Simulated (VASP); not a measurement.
# MgH2 (P4_2/mnm) in VASP: a series of runs

Runs on MgH2. Level: LDA. Tasks: vibrations by perturbation theory, elastic constants.

Program: VASP 6.6.1. These are calculated values, not measurements. Logs are shortened: lines on timing, memory, paths and dates and some standing lists are left out, and cuts for length are marked.

## Step 1: The cell of the first run

The structure is tetragonal, space group P4_2/mnm (No. 136). The conventional cell has a = 4.428 Å, b = 4.428 Å, c = 2.973 Å, α = 90.00°, β = 90.00°, γ = 90.00°. Mg (site symmetry mmm) has 6 H at 1.91 to 1.93 Å within 2.5 Å. Within 2.5 Å of H (site symmetry m2m) lie 3 Mg at 1.91 to 1.93 Å and 1 H at 2.45 Å.

## Step 2: Vibrations by perturbation theory, LDA

INCAR reads:

```
SYSTEM = MgH2
PREC = Accurate
ENCUT = 600
EDIFF = 1E-8
ISMEAR = 0
SIGMA = 0.01
LREAL = .False.
LASPH = .True.
NELM = 120
ALGO = Normal
ISIF = 2
LWAVE = .False.
LCHARG = .False.
GGA = CA
NBANDS = 13
IBRION = 8
NSW = 1
LEPSILON = .True.
GGA_COMPAT = .False.
```

KPOINTS reads:

```
regular mesh
0
Gamma
  6 6 8
  0 0 0
```

POSCAR reads:

```
MgH2
1.0
    4.4283876792      0.0000000000      0.0000000000
    0.0000000000      4.4283876792      0.0000000000
    0.0000000000      0.0000000000      2.9732946548
Mg H
2 4
Direct
    0.0000000000      0.0000000000      0.0000000000
    0.5000000000      0.5000000000      0.5000000000
    0.3043313088      0.3043313088      0.0000000000
    0.1956686912      0.8043313088      0.5000000000
    0.6956686912      0.6956686912      0.0000000000
    0.8043313088      0.1956686912      0.5000000000
```

Potentials or basis: VASP PAW LDA potentials, release 64 (Mg, H).

The run is started by

```console
cat potpaw_LDA.64/Mg/POTCAR potpaw_LDA.64/H/POTCAR > POTCAR
mpirun -np 1 vasp_std > vasp.out
```

OUTCAR:

```text
SYSTEM = MgH2
   PREC = Accurate
   ENCUT = 600
   EDIFF = 1E-8
   ISMEAR = 0
   LREAL = .False.
   LASPH = .True.
   NELM = 120
   ISIF = 2
   GGA = CA
   IBRION = 8
   NSW = 1
   LEPSILON = .True.

 ion  position               nearest neighbor table
   1  0.000  0.000  0.000-   3 1.91   5 1.91   4 1.93   6 1.93   4 1.93   6 1.93   2 3.47   2 3.47
                             2 3.47   2 3.47   2 3.47   2 3.47   2 3.47   2 3.47
   2  0.500  0.500  0.500-   4 1.91   6 1.91   5 1.93   3 1.93   3 1.93   5 1.93   1 3.47   1 3.47
                             1 3.47   1 3.47   1 3.47   1 3.47   1 3.47   1 3.47
   3  0.304  0.304  0.000-   1 1.91   2 1.93   2 1.93
   4  0.196  0.804  0.500-   2 1.91   1 1.93   1 1.93
   5  0.696  0.696  0.000-   1 1.91   2 1.93   2 1.93
   6  0.804  0.196  0.500-   2 1.91   1 1.93   1 1.93

  LATTYP: Found a simple tetragonal cell.
 ALAT       =     4.4283876792
 C/A-ratio  =     0.6714169739

  Lattice vectors:

 A1 = (   4.4283876792,   0.0000000000,   0.0000000000)
 A2 = (   0.0000000000,   4.4283876792,   0.0000000000)
 A3 = (   0.0000000000,   0.0000000000,   2.9732946548)

Analysis of symmetry for initial positions (statically):
=====================================================================
 Subroutine PRICEL returns:
 Original cell was already a primitive cell.

 Routine SETGRP: Setting up the symmetry group for a
 simple tetragonal supercell.

 Subroutine GETGRP returns: Found 16 space group operations
 (whereof  8 operations were pure point group operations)
 out of a pool of 16 trial point group operations.

The static configuration has the point symmetry D_2h.
 The point group associated with its full space group is D_4h.

Analysis of symmetry for dynamics (positions and initial velocities):
=====================================================================
 Subroutine PRICEL returns:
 Original cell was already a primitive cell.

 Routine SETGRP: Setting up the symmetry group for a
 simple tetragonal supercell.

 Subroutine GETGRP returns: Found 16 space group operations
 (whereof  8 operations were pure point group operations)
 out of a pool of 16 trial point group operations.

The dynamic configuration has the point symmetry D_2h.
 The point group associated with its full space group is D_4h.

 Subroutine INISYM returns: Found 16 space group operations
 (whereof  8 operations are pure point group operations),
 and found     1 'primitive' translations

----------------------------------------------------------------------------------------

                                     Primitive cell

  volume of cell :      58.3081

  direct lattice vectors                    reciprocal lattice vectors
     4.428387679  0.000000000  0.000000000     0.225815821  0.000000000  0.000000000
     0.000000000  4.428387679  0.000000000     0.000000000  0.225815821  0.000000000
     0.000000000  0.000000000  2.973294655     0.000000000  0.000000000  0.336327245

  length of vectors
     4.428387679  4.428387679  2.973294655     0.225815821  0.225815821  0.336327245

[... 602 lines left out ...]
--------------------------------------- Ionic step       12  -------------------------------------------

 Free energy of the ion-electron system (eV)
  ---------------------------------------------------
  ---------------------------------------------------
  free energy    TOTEN  =        -0.01795863 eV

  energy without entropy =       -0.01795863

------------------------ aborting loop because EDIFF is reached ----------------------------------------

 INTERNAL STRAIN TENSOR  FOR ION    3  DIRECTION 3   (eV/Angst):
 -----------------------------------------------------------------------------
     0.00670  0.00183  1.57419
     0.00183  0.00670  1.57419
     1.57416  1.57416 -0.01453

 MACROSCOPIC STATIC DIELECTRIC TENSOR (including local field effects in DFT)
 ------------------------------------------------------
           4.212384     0.000000     0.000000
           0.000000     4.212384     0.000000
           0.000000     0.000000     4.251019
 ------------------------------------------------------

 PIEZOELECTRIC TENSOR (including local field effects)  for field in x, y, z        (e  Angst)
          XX          YY          ZZ          XY          YZ          ZX
  --------------------------------------------------------------------------------
  x     0.00000     0.00000     0.00000     0.00000     0.00000     0.00000
  y     0.00000     0.00000     0.00000     0.00000     0.00000     0.00000
  z     0.00000     0.00000     0.00000     0.00000     0.00000     0.00000

 PIEZOELECTRIC TENSOR (including local field effects)  for field in x, y, z        (C/m^2)
          XX          YY          ZZ          XY          YZ          ZX
  --------------------------------------------------------------------------------
  x     0.00000     0.00000     0.00000     0.00000     0.00000     0.00000
  y     0.00000     0.00000     0.00000     0.00000     0.00000     0.00000
  z     0.00000     0.00000     0.00000     0.00000     0.00000     0.00000

 BORN EFFECTIVE CHARGES (including local field effects) (in |e|, cummulative output)
 ---------------------------------------------------------------------------------
 ion    1
    1     1.82741     0.11698     0.00000
    2     0.11698     1.82741     0.00000
    3     0.00000     0.00000     1.92418
 ion    2
    1     1.82741    -0.11698     0.00000
    2    -0.11698     1.82741     0.00000
    3     0.00000     0.00000     1.92418
 ion    3
    1    -0.91370    -0.20704     0.00000
    2    -0.20704    -0.91370     0.00000
    3     0.00000     0.00000    -0.96209
 ion    4
    1    -0.91370     0.20704     0.00000
    2     0.20704    -0.91370     0.00000
    3     0.00000     0.00000    -0.96209
 ion    5
    1    -0.91370    -0.20704     0.00000
    2    -0.20704    -0.91370     0.00000
    3     0.00000     0.00000    -0.96209
 ion    6
    1    -0.91370     0.20704     0.00000
    2     0.20704    -0.91370     0.00000
    3     0.00000     0.00000    -0.96209

 INTERNAL STRAIN TENSOR FOR ION    6 for displacements in x,y,z  (eV/Angst):
          X           Y           Z          XY          YZ          ZX
  --------------------------------------------------------------------------------
  x    -0.05670    -0.51884     1.15416     0.67773     0.00000     0.00000
  y     0.51884     0.05670    -1.15416    -0.67774     0.00000     0.00000
  z     0.00000     0.00000     0.00000     0.00000    -1.57416     1.57419

 SECOND DERIVATIVES (NOT SYMMETRIZED)
 ------------------------------------
               1X          1Y          1Z          2X          2Y          2Z          3X          3Y          3Z          4X          4Y          4Z          5X          5Y          5Z          6X          6Y          6Z
  1X    -6.522783   -0.288517    0.000000    2.081249   -0.000869    0.000000    0.960836    1.161928    0.000000    1.259931   -1.017235    0.000000    0.960836    1.161928    0.000000    1.259931   -1.017235    0.000000
  1Y    -0.288517   -6.522783    0.000000   -0.000869    2.081249    0.000000    1.161928    0.960836    0.000000   -1.017235    1.259931    0.000000    1.161928    0.960836    0.000000   -1.017235    1.259931    0.000000
  1Z     0.000000    0.000000   -5.833033    0.000000    0.000000    0.086880    0.000000    0.000000    0.136840    0.000000    0.000000    2.736237    0.000000    0.000000    0.136840    0.000000    0.000000    2.736237
  2X     2.081249    0.000869    0.000000   -6.522783    0.288517    0.000000    1.259931    1.017235    0.000000    0.960836   -1.161928    0.000000    1.259931    1.017235    0.000000    0.960836   -1.161928    0.000000
  2Y     0.000869    2.081249    0.000000    0.288517   -6.522783    0.000000    1.017235    1.259931    0.000000   -1.161928    0.960836    0.000000    1.017235    1.259931    0.000000   -1.161928    0.960836    0.000000
  2Z     0.000000    0.000000    0.086880    0.000000    0.000000   -5.833033    0.000000    0.000000    2.736237    0.000000    0.000000    0.136840    0.000000    0.000000    2.736237    0.000000    0.000000    0.136840
  3X     0.961582    1.161769    0.000000    1.259415    1.018014    0.000000   -3.805006   -2.716444    0.000000    0.083018   -0.019455    0.000000    0.552353    0.536961    0.000000    0.948638    0.019155    0.000000
  3Y     1.161769    0.961582    0.000000    1.018014    1.259415    0.000000   -2.716444   -3.805006    0.000000    0.019155    0.948638    0.000000    0.536961    0.552353    0.000000   -0.019455    0.083018    0.000000
  3Z     0.000000    0.000000    0.136167    0.000000    0.000000    2.737227    0.000000    0.000000   -3.854998    0.000000    0.000000    0.481582    0.000000    0.000000    0.018441    0.000000    0.000000    0.481582
  4X     1.259415   -1.018014    0.000000    0.961582   -1.161769    0.000000    0.083018    0.019455    0.000000   -3.805006    2.716444    0.000000    0.948638   -0.019155    0.000000    0.552353   -0.536961    0.000000
  4Y    -1.018014    1.259415    0.000000   -1.161769    0.961582    0.000000   -0.019155    0.948638    0.000000    2.716444   -3.805006    0.000000    0.019455    0.083018    0.000000   -0.536961    0.552353    0.000000
  4Z     0.000000    0.000000    2.737227    0.000000    0.000000    0.136167    0.000000    0.000000    0.481582    0.000000    0.000000   -3.854998    0.000000    0.000000    0.481582    0.000000    0.000000    0.018441
  5X     0.961582    1.161769    0.000000    1.259415    1.018014    0.000000    0.552353    0.536961    0.000000    0.948638    0.019155    0.000000   -3.805006   -2.716444    0.000000    0.083018   -0.019455    0.000000
  5Y     1.161769    0.961582    0.000000    1.018014    1.259415    0.000000    0.536961    0.552353    0.000000   -0.019455    0.083018    0.000000   -2.716444   -3.805006    0.000000    0.019155    0.948638    0.000000
  5Z     0.000000    0.000000    0.136167    0.000000    0.000000    2.737227    0.000000    0.000000    0.018441    0.000000    0.000000    0.481582    0.000000    0.000000   -3.854998    0.000000    0.000000    0.481582
  6X     1.259415   -1.018014    0.000000    0.961582   -1.161769    0.000000    0.948638   -0.019155    0.000000    0.552353   -0.536961    0.000000    0.083018    0.019455    0.000000   -3.805006    2.716444    0.000000
  6Y    -1.018014    1.259415    0.000000   -1.161769    0.961582    0.000000    0.019455    0.083018    0.000000   -0.536961    0.552353    0.000000   -0.019155    0.948638    0.000000    2.716444   -3.805006    0.000000
  6Z     0.000000    0.000000    2.737227    0.000000    0.000000    0.136167    0.000000    0.000000    0.481582    0.000000    0.000000    0.018441    0.000000    0.000000    0.481582    0.000000    0.000000   -3.854998

 Eigenvectors and eigenvalues of the dynamical matrix
 ----------------------------------------------------

   1 f  =   45.411374 THz   285.328077 2PiTHz 1514.760386 cm-1   187.806268 meV
             X         Y         Z           dx          dy          dz
      0.000000  0.000000  0.000000     0.000000    0.000000   -0.000000
      2.214194  2.214194  1.486647     0.000000    0.000000    0.000000
      1.347697  1.347697  0.000000     0.353553    0.353553   -0.000000
      0.866497  3.561891  1.486647     0.353553   -0.353553    0.000000
      3.080691  3.080691  0.000000    -0.353553   -0.353553   -0.000000
      3.561891  0.866497  1.486647    -0.353553    0.353553    0.000000
[... 145 lines left out ...]
  18 f/i=    0.000469 THz     0.002945 2PiTHz    0.015636 cm-1     0.001939 meV
             X         Y         Z           dx          dy          dz
      0.000000  0.000000  0.000000    -0.677624    0.053097   -0.000000
      2.214194  2.214194  1.486647    -0.677623    0.053077   -0.000000
      1.347697  1.347697  0.000000    -0.137434    0.010760   -0.000000
      0.866497  3.561891  1.486647    -0.137435    0.010774   -0.000000
      3.080691  3.080691  0.000000    -0.137434    0.010760   -0.000000
      3.561891  0.866497  1.486647    -0.137435    0.010774   -0.000000

--------------------------------------------------------------------------------------------------------

 MACROSCOPIC STATIC DIELECTRIC TENSOR IONIC CONTRIBUTION
 ------------------------------------------------------
           7.478190    -0.000000    -0.000000
          -0.000000     7.478190    -0.000000
          -0.000000    -0.000000     3.999138
 ------------------------------------------------------

 ELASTIC MODULI CONTR FROM IONIC RELAXATION (kBar)
 Direction    XX          YY          ZZ          XY          YZ          ZX
 --------------------------------------------------------------------------------
 XX         -61.4488     56.0818     10.7625      0.0000     -0.0000     -0.0000
 YY          56.0818    -61.4488     10.7625     -0.0000      0.0000      0.0000
 ZZ          10.7625     10.7625    -43.1653      0.0000     -0.0000     -0.0000
 XY           0.0000     -0.0000      0.0000    -11.9664      0.0000      0.0000
 YZ          -0.0000      0.0000     -0.0000      0.0000    -70.3140     -0.0000
 ZX          -0.0000      0.0000     -0.0000      0.0000     -0.0000    -70.3165
 --------------------------------------------------------------------------------

 PIEZOELECTRIC TENSOR IONIC CONTR  for field in x, y, z        (C/m^2)
          XX          YY          ZZ          XY          YZ          ZX
  --------------------------------------------------------------------------------
  x    -0.00000     0.00000    -0.00000    -0.00000    -0.00000     0.00000
  y     0.00000    -0.00000     0.00000     0.00000    -0.00000    -0.00000
  z     0.00000    -0.00000    -0.00000     0.00000    -0.00000     0.00000
```

It took 10 min on 1 thread of Oxide Virtual Turin-like, shared host; peak memory 0.47 GiB.

Results:

- Electronic dielectric tensor (diagonal): 4.21, 4.21, 4.25
- Born charges (mean of the diagonal): Mg +1.86; H -0.93 e
- Highest phonon frequency at Γ: 1515 cm⁻¹

Phonon frequencies in cm⁻¹ (negative: imaginary):
| q point | frequencies |
| --- | --- |
| (0.000, 0.000, 0.000) | 0 0 0 184 233 304 304 495 495 739 920 1026 1026 1157 1256 1256 1358 1515 |

Electronic dielectric tensor:
```
4.21 0.00 0.00
0.00 4.21 0.00
0.00 0.00 4.25
```

Born effective charge tensors (e):
atom 1, Mg
```
1.83 0.12 0.00
0.12 1.83 0.00
0.00 0.00 1.92
```
atom 2, Mg
```
 1.83 -0.12  0.00
-0.12  1.83  0.00
 0.00  0.00  1.92
```
atom 3, H
```
-0.91 -0.21  0.00
-0.21 -0.91  0.00
 0.00  0.00 -0.96
```
atom 4, H
```
-0.91  0.21  0.00
 0.21 -0.91  0.00
 0.00  0.00 -0.96
```
atom 5, H
```
-0.91 -0.21  0.00
-0.21 -0.91  0.00
 0.00  0.00 -0.96
```
atom 6, H
```
-0.91  0.21  0.00
 0.21 -0.91  0.00
 0.00  0.00 -0.96
```

## Step 3: Elastic constants, LDA

INCAR reads:

```
PREC     = Accurate       # precision mode
ENCUT    = 600            # plane-wave cutoff, eV
EDIFF    = 1E-8           # SCF threshold, eV
ISMEAR   = 0              # smearing method
SIGMA    = 0.01           # smearing width, eV
LREAL    = F              # projectors in reciprocal space
LASPH    = T              # aspherical terms in the spheres
NELM     = 120            # most SCF steps
ALGO     = Normal         # electronic algorithm
ISIF     = 3              # what is computed and relaxed
LWAVE    = F              # write WAVECAR
LCHARG   = T              # write CHGCAR
NBANDS   = 13             # bands
IBRION   = 6              # ionic algorithm
NFREE    = 2            
POTIM    = 0.015          # step
NSW      = 1              # ionic steps
GGA_COMPAT= F
```

KPOINTS reads:

```
regular mesh
0
Gamma
  6 6 8
```

POSCAR is that of step 2.

Potentials or basis: VASP PAW LDA potentials, release 64 (Mg, H).

The run is started by

```console
cat potpaw_LDA.64/Mg/POTCAR potpaw_LDA.64/H/POTCAR > POTCAR
mpirun -np 1 vasp_std > vasp.out
```

Run time: 13 min. Hardware: 1 thread of Oxide Virtual Turin-like, shared host; peak memory 0.33 GiB.

The run converged. Its results:

* Voigt bulk modulus: 56 GPa
* Highest phonon frequency at Γ: 1515 cm⁻¹

Phonon frequencies in cm⁻¹ (negative: imaginary):
| q point | frequencies |
| --- | --- |
| (0.000, 0.000, 0.000) | 0 0 0 184 234 304 304 495 495 740 920 1027 1027 1157 1256 1256 1359 1515 |

Elastic tensor in Voigt notation (GPa, in the Cartesian axes of the cell as first typed):
```
 72  44  33   0   0   0
 44  72  33   0   0   0
 33  33 140   0   0   0
  0   0   0  38   0   0
  0   0   0   0  38   0
  0   0   0   0   0  56
```

Clamped-ion elastic tensor (GPa):
```
 78  38  32   0   0   0
 38  78  32   0   0   0
 32  32 144   0   0   0
  0   0   0  45   0   0
  0   0   0   0  45   0
  0   0   0   0   0  57
```

Note on the elastic constants: the cell is under a tension of 0.42 GPa (a pressure of −0.42 GPa), the mean of the first three numbers on OUTCAR's first "in kB" line. By convention, VASP's IBRION = 6 tables give the curvature of the energy in logarithmic strain, while the moduli and stability follow from the slopes of stress against strain. In a stressed cell the two differ by the pressure in the nine constants of the upper-left block (C11, C12, …, C33). So 0.42 GPa was taken from those nine, and the others, such as C44, are unchanged. That makes C11 72 GPa in place of 73.
